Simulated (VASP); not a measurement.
# Mn2SbN3 (R-3m) in VASP: further runs

The runs below take Mn2SbN3 through single point, with PBE.

Program: VASP 6.6.1. These are calculated values, not measurements. Logs are shortened: lines on timing, memory, paths and dates and some standing lists are left out, and cuts for length are marked.

## (1) The cell of the first run

Symmetry: R-3m, No. 166, trigonal system. The conventional cell has a = 5.654 Å, b = 5.654 Å, c = 9.242 Å, α = 90.00°, β = 90.00°, γ = 120.00°. Within 2.3 Å of Mn (site symmetry 3m) lie 3 N at 1.71 Å. Within 3.5 Å of Sb (site symmetry -3m) lie 8 Mn at 2.58 to 3.30 Å and 12 N at 2.83 to 3.49 Å. Within 2.3 Å of N (site symmetry 2/m) lie 2 Mn at 1.71 Å.

The cell was built from a structure type or drawn by symmetry, and may not be a known phase.

## (2) Single point, PBE

Contents of INCAR:

```
SYSTEM = Mn2SbN3
PREC = Accurate ; ENCUT = 600
EDIFF = 1E-6 ; ISMEAR = 0
SIGMA = 0.1 ; LREAL = .FALSE.
LASPH = .TRUE. ; NELM = 120
ALGO = Normal ; ISIF = 2
LWAVE = .FALSE. ; LCHARG = .FALSE.
GGA = PE ; NBANDS = 39
GGA_COMPAT = .FALSE.
```

Contents of KPOINTS:

```
Automatic mesh
0
G
  6 6 6
  0 0 0
```

Contents of POSCAR:

```
Mn2SbN3
1.0
    2.8267862883      1.6320458245      3.0806628632
   -2.8267862883      1.6320458245      3.0806628632
    0.0000000000     -3.2640916490      3.0806628631
Mn Sb N
2 1 3
Direct
    0.7791234620      0.7791234620      0.7791234620
    0.2208765380      0.2208765380      0.2208765380
    0.5000000000      0.5000000000      0.5000000000
    0.0000000000      0.0000000000      0.5000000000
    0.5000000000      0.0000000000      0.0000000000
    0.0000000000      0.5000000000      0.0000000000
```

Potentials or basis: VASP PAW PBE potentials, release 64 (Mn_sv, Sb_d_GW, N).

On the command line:

```sh
$ cat potpaw_PBE.64/Mn_sv/POTCAR potpaw_PBE.64/Sb_d_GW/POTCAR potpaw_PBE.64/N/POTCAR > POTCAR
$ mpirun -np 1 vasp_std > vasp.out
```

OUTCAR:

```text
SYSTEM = Mn2SbN3
   PREC = Accurate
   ENCUT = 600
   EDIFF = 1E-6
   ISMEAR = 0
   LREAL = .FALSE.
   LASPH = .TRUE.
   NELM = 120
   ISIF = 2
   GGA = PE

 ion  position               nearest neighbor table
   1  0.779  0.779  0.779-   5 1.71   6 1.71   4 1.71   3 2.58
   2  0.221  0.221  0.221-   5 1.71   6 1.71   4 1.71   3 2.58
   3  0.500  0.500  0.500-   1 2.58   2 2.58
   4  0.000  0.000  0.500-   1 1.71   2 1.71
   5  0.500  0.000  0.000-   1 1.71   2 1.71
   6  0.000  0.500  0.000-   1 1.71   2 1.71

  LATTYP: Found a trigonal (rhomboedric) cell.
 ALAT       =     4.4882934362
 COS(alpha) =     0.2066707579

  Lattice vectors:

 A1 = (   2.8267862883,   1.6320458245,   3.0806628632)
 A2 = (  -2.8267862883,   1.6320458245,   3.0806628632)
 A3 = (   0.0000000000,  -3.2640916490,   3.0806628631)

Analysis of symmetry for initial positions (statically):
=====================================================================
 Subroutine PRICEL returns:
 Original cell was already a primitive cell.

 Routine SETGRP: Setting up the symmetry group for a
 trigonal (rhombohedral) supercell.

 Subroutine GETGRP returns: Found 12 space group operations
 (whereof 12 operations were pure point group operations)
 out of a pool of 12 trial point group operations.

The static configuration has the point symmetry D_3d.

Analysis of symmetry for dynamics (positions and initial velocities):
=====================================================================
 Subroutine PRICEL returns:
 Original cell was already a primitive cell.

 Routine SETGRP: Setting up the symmetry group for a
 trigonal (rhombohedral) supercell.

 Subroutine GETGRP returns: Found 12 space group operations
 (whereof 12 operations were pure point group operations)
 out of a pool of 12 trial point group operations.

The dynamic configuration has the point symmetry D_3d.

 Subroutine INISYM returns: Found 12 space group operations
 (whereof 12 operations are pure point group operations),
 and found     1 'primitive' translations

----------------------------------------------------------------------------------------

                                     Primitive cell

  volume of cell :      85.2748

  direct lattice vectors                    reciprocal lattice vectors
     2.826786288  1.632045825  3.080662863     0.176879307  0.102121316  0.108201822
    -2.826786288  1.632045825  3.080662863    -0.176879307  0.102121316  0.108201822
     0.000000000 -3.264091649  3.080662863     0.000000000 -0.204242631  0.108201822

  length of vectors
     4.488293436  4.488293436  4.488293436     0.231133482  0.231133482  0.231133482

  position of ions in fractional coordinates (direct lattice)
     0.779123462  0.779123462  0.779123462
     0.220876538  0.220876538  0.220876538
     0.500000000  0.500000000  0.500000000
     1.000000000  1.000000000  0.500000000
     0.500000000  0.000000000  0.000000000
     0.000000000  0.500000000  0.000000000

  ion indices of the primitive-cell ions
   primitive index   ion index
                 1           1
                 2           2
                 3           3
                 4           4
                 5           5
                 6           6

----------------------------------------------------------------------------------------

 KPOINTS: Automatic mesh

Automatic generation of k-mesh.
 Grid dimensions read from file:
 generate k-points for:    6    6    6

 Generating k-lattice:

  Cartesian coordinates                     Fractional coordinates (reciprocal lattice)
     0.029479885  0.017020219  0.018033637     0.166666667 -0.000000000 -0.000000000
    -0.029479885  0.017020219  0.018033637    -0.000000000  0.166666667 -0.000000000
     0.000000000 -0.034040439  0.018033637     0.000000000  0.000000000  0.166666667

  Length of vectors
     0.038522247  0.038522247  0.038522247

  Shift w.r.t. Gamma in fractional coordinates (k-lattice)
     0.000000000  0.000000000  0.000000000

 Subroutine IBZKPT returns following result:
 ===========================================

 Found     32 irreducible k-points:

 Following reciprocal coordinates:
            Coordinates               Weight
  0.000000  0.000000  0.000000      1.000000
  0.166667  0.000000 -0.000000      6.000000
  0.333333  0.000000 -0.000000      6.000000
  0.500000  0.000000 -0.000000      3.000000
  0.166667  0.166667 -0.000000      6.000000
  0.333333  0.166667 -0.000000     12.000000
[... 16 lines left out ...]
  0.500000  0.500000  0.166667      6.000000
 -0.333333  0.500000  0.166667     12.000000
 [... further k-points ...]
   k-points           NKPTS =     32   k-points in BZ     NKDIM =     32   number of bands    NBANDS=     39
   number of dos      NEDOS =    301   number of ions     NIONS =      6
   total plane-waves  NPLWV =  46656
   dimension x,y,z NGX =    36 NGY =   36 NGZ =   36
   dimension x,y,z NGXF=    72 NGYF=   72 NGZF=   72
   ions per type =               2   1   3
   NGX,Y,Z   is equivalent  to a cutoff of  13.33, 13.33, 13.33 a.u.
   NGXF,Y,Z  is equivalent  to a cutoff of  26.67, 26.67, 26.67 a.u.
 SYSTEM =  Mn2SbN3
   PREC   = accura    normal or accurate (medium, high low for compatibility)
   ISTART =      0    job   : 0-new  1-cont  2-samecut
   ICHARG =      2    charge: 1-file 2-atom 10-const
   ISPIN  =      1    spin polarized calculation?
   LNONCOLLINEAR =      F non collinear calculations
   LSORBIT =      F    spin-orbit coupling
   LASPH  =      T    aspherical Exc in radial PAW
   ENCUT  =  600.0 eV  44.10 Ry    6.64 a.u.   8.96  8.96  8.96*2*pi/ulx,y,z
   NELM   =    120;   NELMIN=  2; NELMDL= -5     # of ELM steps
   EDIFF  = 0.1E-05   stopping-criterion for ELM
   LREAL  =      F    real-space projection
   EDIFFG = 0.1E-04   stopping-criterion for IOM
   NSW    =      0    number of steps for IOM
   IBRION =     -1    ionic relax: 0-MD 1-quasi-New 2-CG
   NFREE  =      0    steps in history (QN), initial steepest desc. (CG)
   ISIF   =      2    stress and relaxation
   ISYM   =      2    0-nonsym 1-usesym 2-fastsym
   POTIM  = 0.5000    time-step for ionic-motion
   TEBEG  =    0.0;   TEEND  =   0.0 temperature during run
   PSTRESS=    0.0 pullay stress
   NELECT =      60.0000    total number of electrons
   NUPDOWN=      -1.0000    fix difference up-down
   EMIN   =  10.00;   EMAX   =-10.00  energy-range for DOS
   EFERMI =   0.00;   METHOD = LEGACY
   ISMEAR =     0;   SIGMA  =   0.10  broadening in eV -4-tet -1-fermi 0-gaus
   EFERMI_NEDOS =   21; number of points for ismear=-14 and -15
   IALGO  =     38    algorithm
   IMIX   =      4    mixing-type and parameters
     AMIX     =   0.40;   BMIX     =  1.00
     AMIX_MAG =   1.60;   BMIX_MAG =  1.00
  volume/ion in A,a.u.               =      14.21        95.91
  Fermi-wavevector in a.u.,A,eV,Ry     =   1.456079  2.751591 28.846618  2.120167
  Thomas-Fermi vector in A             =   2.573039
   LORBIT       =      0    0 simple, 1 ext, 2 COOP (PROOUT), +10 PAW based schemes
   GGA     = PE    functional components
   LHFCALC =     F    Hartree Fock is set to
   AEXX    =    0.0000 exact exchange contribution
   IVDW    =     0    specifies the selected vdW correction
   LEPSILON=     F    determine dielectric tensor
   LRPA    =     F    only Hartree local field effects (RPA)
 non-spin polarized calculation
 Gauss-broadening in eV      SIGMA  =   0.10
  energy-cutoff  :      600.00
  volume of cell :       85.27
 maximum number of plane-waves:      2868
   NGX = 17   NGY = 17   NGZ = 17

 number of electron      60.0000021 magnetization

 Free energy of the ion-electron system (eV)
  ---------------------------------------------------
  ext. energy  EPLUGINS =         0.00000000
  ---------------------------------------------------
  free energy    TOTEN  =       -45.95862341 eV

  energy without entropy =      -45.93594974  energy(sigma->0) =      -45.94728658

 E-fermi :   6.1403     XC(G=0): -10.8634

 val. band max:        6.1238593411   @ k =   0.5000   0.5000  -0.0000
 cond. band min:       6.1463565923   @ k =   0.1667   0.1667  -0.0000
 fundamental gap:      0.0224972512
 Fermi energy:         6.1402552990

 k-point     1 :       0.0000    0.0000    0.0000
  band No.  band energies     occupation
      1     -73.6615      2.00000
      2     -73.6599      2.00000
      3     -42.6871      2.00000
      4     -42.6871      2.00000
      5     -42.6753      2.00000
      6     -42.6753      2.00000
[... 31 lines left out ...]
     38      11.2036      0.00000
     39      11.2063      0.00000

 k-point     2 :       0.1667    0.0000   -0.0000
  band No.  band energies     occupation
      1     -73.6614      2.00000
      2     -73.6599      2.00000
      3     -42.6869      2.00000
      4     -42.6863      2.00000
      5     -42.6757      2.00000
      6     -42.6750      2.00000
[... 31 lines left out ...]
     38      10.7495      0.00000
     39      10.8139      0.00000

 k-point     3 :       0.3333    0.0000   -0.0000
  band No.  band energies     occupation
      1     -73.6611      2.00000
      2     -73.6602      2.00000
      3     -42.6869      2.00000
      4     -42.6847      2.00000
      5     -42.6772      2.00000
      6     -42.6749      2.00000
[... 31 lines left out ...]
     38       9.8456      0.00000
     39       9.9626      0.00000

 k-point     4 :       0.5000    0.0000   -0.0000
  band No.  band energies     occupation
      1     -73.6609      2.00000
      2     -73.6604      2.00000
      3     -42.6868      2.00000
      4     -42.6839      2.00000
      5     -42.6783      2.00000
      6     -42.6748      2.00000
[... 31 lines left out ...]
     38       8.9145      0.00000
     39       9.1884      0.00000
[... 754 lines left out ...]
     38       9.5196      0.00000
     39      10.0095      0.00000

 k-point    23 :       0.5000    0.5000    0.1667
  band No.  band energies     occupation
      1     -73.6611      2.00000
      2     -73.6602      2.00000
      3     -42.6878      2.00000
      4     -42.6848      2.00000
      5     -42.6775      2.00000
      6     -42.6746      2.00000
[... 31 lines left out ...]
     38       9.5981      0.00000
     39      10.0588      0.00000

 k-point    24 :      -0.3333    0.5000    0.1667
  band No.  band energies     occupation
      1     -73.6609      2.00000
      2     -73.6604      2.00000
      3     -42.6881      2.00000
      4     -42.6838      2.00000
      5     -42.6784      2.00000
      6     -42.6742      2.00000
[... 31 lines left out ...]
     38       9.4316      0.00000
     39       9.7524      0.00000

 [... further k-points ...]

------------------------ aborting loop because EDIFF is reached ----------------------------------------

  FORCE on cell =-STRESS in cart. coord.  units (eV):
  Direction    XX          YY          ZZ          XY          YZ          ZX
  --------------------------------------------------------------------------------------
  -------------------------------------------------------------------------------------
  Total       -0.5347536     -0.5347536     -0.5268113      0.0000000     -0.0000000      0.0000000
  in kB      -10.0471650    -10.0471650     -9.8979415      0.0000000     -0.0000000      0.0000000
  external PRESSURE =      -9.9974239 kB  Pullay stress =       0.0000000 kB

 VOLUME and BASIS-vectors are now :
 -----------------------------------------------------------------------------
  energy-cutoff  :      600.00
  volume of cell :       85.27
      direct lattice vectors                 reciprocal lattice vectors
     2.826786288  1.632045825  3.080662863     0.176879307  0.102121316  0.108201822
    -2.826786288  1.632045825  3.080662863    -0.176879307  0.102121316  0.108201822
     0.000000000 -3.264091649  3.080662863     0.000000000 -0.204242631  0.108201822

 POSITION                                       TOTAL-FORCE (eV/Angst)
 -----------------------------------------------------------------------------------
      0.00000      0.00000      7.20065         0.000000      0.000000     -0.003110
      0.00000      0.00000      2.04134         0.000000     -0.000000      0.003110
      0.00000      0.00000      4.62099         0.000000     -0.000000      0.000000
      0.00000     -1.63205      1.54033         0.000000     -0.000000      0.000000
      1.41339      0.81602      1.54033        -0.000000     -0.000000      0.000000
     -1.41339      0.81602      1.54033        -0.000000     -0.000000      0.000000
 -----------------------------------------------------------------------------------
    total drift:                               -0.000000      0.000000     -0.000000

  FREE ENERGIE OF THE ION-ELECTRON SYSTEM (eV)
  ---------------------------------------------------
  free  energy   TOTEN  =       -45.9586234075 eV

  energy  without entropy=      -45.9359497434  energy(sigma->0) =      -45.94728658
```

Run time: 80 s. Hardware: 1 thread of Intel Xeon 6975P-C (Granite Rapids), shared host; peak memory 0.3 GiB.

What came out:

| Item | Value |
| --- | --- |
| Free energy | -45.9586 eV |
| Pressure | -1.0 GPa |
| Largest force | 0.003 eV/Å |
| Band gap on the k mesh | zero (bands 30 and 31 overlap by 1.22 eV) |

Forces in eV/Å, atoms in the order of the input:
```
Mn   0.000  0.000 -0.003
Mn   0.000  0.000  0.003
Sb   0.000  0.000  0.000
N    0.000  0.000  0.000
N    0.000  0.000  0.000
N    0.000  0.000  0.000
```

Caveat: spin-orbit coupling is left out, which moves the levels of the heavy elements; the run has no spin polarisation.

## (3) Single point, PBE, collinear spin, ferromagnetic start

Contents of INCAR:

```
SYSTEM = Mn2SbN3
PREC = Accurate ; ENCUT = 600
EDIFF = 1E-6 ; ISMEAR = 0
SIGMA = 0.15 ; LREAL = .FALSE.
LASPH = .TRUE. ; NELM = 200
ALGO = Normal ; ISIF = 2
LWAVE = .FALSE. ; LCHARG = .FALSE.
ISPIN = 2 ; MAGMOM = 4 4 0 0 0 0
LORBIT = 11 ; LMAXMIX = 4
GGA = PE ; NBANDS = 43
GGA_COMPAT = .FALSE.
```

Contents of KPOINTS:

```
Automatic mesh
0
G
  3 3 3
  0 0 0
```

Contents of POSCAR:

```
Mn2SbN3
1.0
    2.8172080557      1.6265158293      3.1038863995
   -2.8172080557      1.6265158293      3.1038863995
    0.0000000000     -3.2530316587      3.1038863995
Mn Sb N
2 1 3
Direct
    0.7788137012      0.7788137012      0.7788137012
    0.2211862988      0.2211862988      0.2211862988
    0.5000000000      0.5000000000      0.5000000000
    0.0000000000      0.0000000000      0.5000000000
    0.5000000000      0.0000000000      0.0000000000
    0.0000000000      0.5000000000      0.0000000000
```

Potentials or basis: VASP PAW PBE potentials, release 64 (Mn_sv, Sb_d_GW, N).

On the command line:

```sh
$ cat potpaw_PBE.64/Mn_sv/POTCAR potpaw_PBE.64/Sb_d_GW/POTCAR potpaw_PBE.64/N/POTCAR > POTCAR
$ mpirun -np 1 vasp_std > vasp.out
```

Wall time 2.8 min (1 thread of AMD EPYC 7R43 (Zen 3), shared host); peak memory 0.24 GiB.

It converged, with:

| Property | Result |
| --- | --- |
| Free energy | -46.0668 eV |
| Pressure | -0.6 GPa |
| Largest force | 0.009 eV/Å |
| Band gap on the k mesh | zero (filled and empty bands overlap) |
| Net moment | 0.00 μB per cell |
| Valence electrons inside the program's atomic spheres | Mn 13.19; Sb 12.58; N 3.67 |

Forces in eV/Å, atoms in the order of the input:
```
Mn   0.000  0.000  0.009
Mn   0.000  0.000 -0.009
Sb   0.000  0.000  0.000
N    0.000  0.000  0.000
N    0.000  0.000  0.000
N    0.000  0.000  0.000
```

Stress tensor (GPa, compression positive):
```
-0.40  0.00  0.00
 0.00 -0.40  0.00
 0.00  0.00 -1.11
```

Levels at points of the mesh, in eV from the Fermi level:
Spin up:
| k point | band 27 | band 28 | band 29 | band 30 | band 31 | band 32 | band 33 | band 34 |
| --- | --- | --- | --- | --- | --- | --- | --- | --- |
| (0.00, 0.00, 0.00) | -1.56 | -1.30 | -1.30 | -1.03 | -1.03 | -0.75 | 1.70 | 1.70 |
Spin down:
| k point | band 27 | band 28 | band 29 | band 30 | band 31 | band 32 | band 33 | band 34 |
| --- | --- | --- | --- | --- | --- | --- | --- | --- |
| (0.00, 0.00, 0.00) | -1.56 | -1.30 | -1.30 | -1.03 | -1.03 | -0.75 | 1.70 | 1.70 |

Caveat: the k points lie up to 0.48 Å⁻¹ apart, too coarse for converged energies and pressures of a metal; spin-orbit coupling is left out, which moves the levels of the heavy elements. With open d or f shells a metallic result of PBE can be an artefact of self-interaction; +U or a hybrid may open a gap.
